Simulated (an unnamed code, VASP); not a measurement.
# One calculation of Co, two programs

```
Co
1.0
     2.47200    0.00000    0.00000
    -1.23600    2.14081    0.00000
     0.00000    0.00000    4.02114
Co
2
Cartesian
  1.2360 0.7136 3.0159
  0.0000 1.4272 1.0053
```

Alike in both runs: task single point; functional PBE; k mesh 10 × 10 × 6; occupations fermi-dirac, width 0.05 eV; collinear spin; fixed moment 8 μB.

|  | VASP | unnamed code |
| --- | --- | --- |
| version | VASP 6.6.1 | unnamed code |
| potentials or method | VASP PAW PBE potentials, release 64 (Co_sv) | unnamed-code PAW |
| plane-wave cutoff (eV) | 690 | 420 |
| valence electrons in the cell | 34 | 34 |

The unnamed code gave:

```
net moment per atom (μB)                                      : 4.00
size of the moment on the site where the two differ most (μB) : 3.52
```

**Question.** What did VASP give for the same quantities?

**Answer.** net moment per atom (μB): 4.00; size of the moment on the site where the two differ most (μB): 3.33.

Site moments also hang on the region over which each program counts them.

Cost of the runs:

- unnamed code: 2.3 s of wall time on 2 threads of an Arm Neoverse V1, started by `dft run input.yaml --threads 2 --pin off --max-ram 5632MiB --backend cpu --events-out ev --progress --plain --runs-dir out`.

Each run was timed once on a shared host, so it is rough. A run may also have computed things that aren't shown. The unnamed code was a development build.
